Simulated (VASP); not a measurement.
AlN, 2 atoms in the cell. The structure is cubic, space group F-43m (No. 216). The conventional cell has a = 4.370 Å, b = 4.370 Å, c = 4.370 Å, α = 90.00°, β = 90.00°, γ = 90.00°. Within 2.5 Å of Al (site symmetry -43m) lie 4 N at 1.89 Å. N (site symmetry -43m) has 4 Al at 1.89 Å within 2.5 Å. 

| Property | Result |
| --- | --- |
| Program | VASP 6.6.1 |
| Task | single point |
| Functional | LDA |
| Potentials or basis | VASP PAW LDA potentials, release 64 (Al, N) |
| Cutoff | 600 eV |
| k mesh | 4 × 4 × 4 |
| Occupations | gaussian, width 0.01 eV |
| Spin | no spin polarisation |
| Dipole correction | no |
| Further INCAR settings | ALGO = Normal; EDIFF = 1e-06; NBANDS = 11 |

Potentials or basis: VASP PAW LDA potentials, release 64 (Al, N).

Launch:

```sh
$ cat potpaw_LDA.64/Al/POTCAR potpaw_LDA.64/N/POTCAR > POTCAR
$ mpirun -np 1 vasp_std > vasp.out
```

Hardware: 1 thread of Intel Xeon 8481C, with other jobs on the host.

How long does it take, and how much memory?

It took 2.5 s on 1 thread of Intel Xeon 8481C, with other jobs on the host, peak memory 0.13 GiB. Counts: scf iterations 12, k points 8.
